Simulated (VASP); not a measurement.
The system is AlNi.

```xyz
2
Lattice="2.8810 0.0000 0.0000 0.0000 2.8810 0.0000 0.0000 0.0000 2.8810" Properties=species:S:1:pos:R:3 pbc="T T T"
Al    0.0000    0.0000    0.0000
Ni    1.4405    1.4405    1.4405
```

```yaml
Program: VASP 6.6.1
Task: relaxation of cell and atoms
Functional: PBEsol
Potentials_or_basis: VASP PAW PBE potentials, release 64 (Al, Ni)
Cutoff: 600 eV
k_mesh: 7 × 7 × 7
Occupations: fermi-dirac, width 0.1 eV
Spin: collinear spin, ferromagnetic start
Starting_moments: "[0.0, 1.0] μB"
```

At the start: pressure -3.2 GPa; volume 11.96 Å³/atom.

Question: How do energy, volume and symmetry change on relaxing?

Answer: Over 3 steps the energy falls by 2.3 meV/atom and the volume is 11.73 Å³/atom (-1.9 %); space group Pm-3m (No. 221, to 0.1 Å) before and after; moment 0.00 μB per cell.

Step by step:
| step | energy change (eV) | largest force (eV/Å) | pressure (GPa) | volume (Å³) |
| --- | --- | --- | --- | --- |
| 1 | 0.0000 | 0.0000 | -3.20 | 23.91 |
| 2 | -0.0017 | 0.0000 | 2.73 | 23.10 |
| 3 | -0.0047 | 0.0000 | 0.00 | 23.45 |

Final structure:
```xyz
2
Lattice="2.8624 0.0000 0.0000 0.0000 2.8624 0.0000 0.0000 0.0000 2.8624" Properties=species:S:1:pos:R:3 pbc="T T T"
Al    0.0000    0.0000    0.0000
Ni    1.4312    1.4312    1.4312
```

Caveat: the moments typed at the start vanished in this run; the PAW data sets were made with another functional, which shifts forces and pressure a little.

Run time: the PBEsol cell relaxation behind this (2 atoms in its input) took 44 s of wall time on one MPI rank of Intel Xeon 8259CL. The command was `mpirun -np 1 vasp_std > vasp.out`. The host was shared with other jobs.
